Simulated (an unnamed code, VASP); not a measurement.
Two plane-wave programs on SrHf2O5

The input INCAR:

```
PREC = Accurate
ENCUT = 600
EDIFF = 1E-6
ISMEAR = 0
SIGMA = 0.1
LREAL = False
LASPH = True
NELM = 60
ALGO = Normal
ISIF = 3
LWAVE = False
LCHARG = False
GGA = PE
IBRION = 2
NSW = 80
EDIFFG = -0.025
```

File KPOINTS:

```
Automatic mesh
0
Gamma
  4 4 4
```

The input POSCAR:

```
SrHf2O5
1.0
    0.0078138588     -0.0708220099      4.0743663288
   -4.1036493410      0.0186280622     -0.0078235639
    2.0822079704     -6.7469962889      0.1195694909
Sr Hf O
1 2 5
Direct
   -0.0111954006      1.0225960029      0.9965430238
    0.4974140372      0.6234775693      0.3152856195
    0.5237048931      0.3187309645      0.6719225387
   -0.0257408971      0.6576870290      0.2915382118
    0.4682371717      0.2036965455      0.3269164730
    0.5429176632      0.8023636173      0.6450307345
    0.0088077491      0.3767768010      0.7498510952
    0.4958547834      0.4946714704      1.0029123035
```

Input for the unnamed code:

```yaml
crystal:
  lattice:
    - [0.0078138588, -0.0708220099, 4.0743663288]
    - [-4.103649341, 0.0186280622, -0.0078235639]
    - [2.0822079704, -6.7469962889, 0.1195694909]
  atoms:
    - { symbol: Sr, position: [-0.0111954006, 1.0225960029, 0.9965430238] }
    - { symbol: Hf, position: [0.4974140372, 0.6234775693, 0.3152856195] }
    - { symbol: Hf, position: [0.5237048931, 0.3187309645, 0.6719225387] }
    - { symbol: O, position: [-0.0257408971, 0.657687029, 0.2915382118] }
    - { symbol: O, position: [0.4682371717, 0.2036965455, 0.326916473] }
    - { symbol: O, position: [0.5429176632, 0.8023636173, 0.6450307345] }
    - { symbol: O, position: [0.0088077491, 0.376776801, 0.7498510952] }
    - { symbol: O, position: [0.4958547834, 0.4946714704, 1.0029123035] }
basis:
  ecutwfc: 420
kpoints:
  mp_grid: { grid: [4, 4, 4] }
hamiltonian:
  xc: pbe
scf:
  occupations: { method: gaussian, width: 0.1 }
  lower_state_search: "off"
output:
  forces: true
  stress: true
  eigenvalues: true
relax:
  adjacent_minimum: "off"
  f_tol: 0.025
  max_steps: 60
  cell: { stress_tol: 0.25 }
```

Change from the starting cell: cell x1, atoms moved at random (sigma 0.15 Å) and cell strained at random (1.5 %), then relaxed without symmetry.

Alike in both runs: task relaxation of cell and atoms; functional PBE; k mesh 4 × 4 × 4; occupations gaussian, width 0.1 eV; no spin polarisation.

```csv
,VASP,unnamed code
version,VASP 6.6.1,unnamed code
potentials or method,"VASP PAW PBE potentials, release 64 (Sr_sv, Hf_pv, O), cutoff 600 eV","scalar-relativistic, plane waves, PAW"
valence electrons in the cell,60,92
```

|  | VASP | unnamed code | unnamed code less VASP |
| --- | --- | --- | --- |
| gap on the k mesh at the Fermi level, each at its own relaxed structure (eV) | 3.67 | 3.71 | +0.042 |
| relaxed volume (Å³/atom) | 13.89 | 14.04 | +0.152 |
| relaxed cell length with the largest relative difference (Å) | 6.946 | 6.980 | +0.0346 |

VASP's potentials hold 60 valence electrons a cell and the unnamed code's 92, so a difference there can come from the potentials and not from the codes.

Spin-orbit coupling is off throughout.

Cost of the runs:

|  | unnamed code | VASP |
| --- | --- | --- |
| wall time | 69 s | not given |
| run on | 1 thread | 1 core |
| processor | AMD EPYC 9R45 (Zen 5) | Intel Xeon 6975P-C (Granite Rapids) |
| launch command | `dft run input.yaml --threads 1 --pin off --max-ram 2560MiB --backend cpu --events-out ev --progress --plain --runs-dir out` | `mpirun -np 1 vasp_std > vasp.out` |

Each run was timed once on a host shared with other jobs, which can slow it. The unnamed code's time covers its whole relaxation, of 8 steps. The unnamed code was a development build. These times show the scale of the cost.
